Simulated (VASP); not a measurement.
Cu: single point with PBEsol

The system is Cu.

```xyz
6
Lattice="1.7817 -1.7817 0.0000 1.7817 0.0000 -1.7817 7.1267 7.1267 7.1267" Properties=species:S:1:pos:R:3 pbc="T T T"
Cu    3.5634    0.0000    0.0000
Cu    0.0000    0.0000    0.0000
Cu    3.5634    1.7817    1.7817
Cu    7.1267    3.5634    3.5634
Cu    3.5634    3.5634    3.5634
Cu    7.1267    5.3451    5.3451
```

```json
{
  "Program": "VASP 6.6.1",
  "Task": "single point",
  "Functional": "PBEsol",
  "Potentials or basis": "VASP PAW PBE potentials, release 64 (Cu)",
  "Cutoff": "520 eV",
  "k mesh": "27 × 27 × 5",
  "Occupations": "gaussian, width 0.15 eV",
  "Spin": "no spin polarisation",
  "Dipole correction": "no",
  "Further INCAR settings": "ALGO = Fast; EDIFF = 1e-07; NBANDS = 42"
}
```

| Property | Result |
| --- | --- |
| Pressure | 0.8 GPa |
| Band gap on the k mesh | zero (bands 33 and 34 overlap by 5.26 eV) |

Levels at points of the mesh, in eV from the Fermi level:
```
           k point  band 30  band 31  band 32  band 33  band 34  band 35  band 36  band 37  band 38  band 39
(0.00, 0.00, 0.00)    -1.97    -1.97    -1.97    -1.97    -1.68    -1.68    -1.18     3.95     8.86     8.86
```

Wall time 11 min on 1 thread of AMD EPYC 9R45 96-Core Processor (Zen 5), on a shared host, peak memory 0.67 GiB.

Caveat: the PAW data sets were made with another functional, which shifts forces and pressure a little.
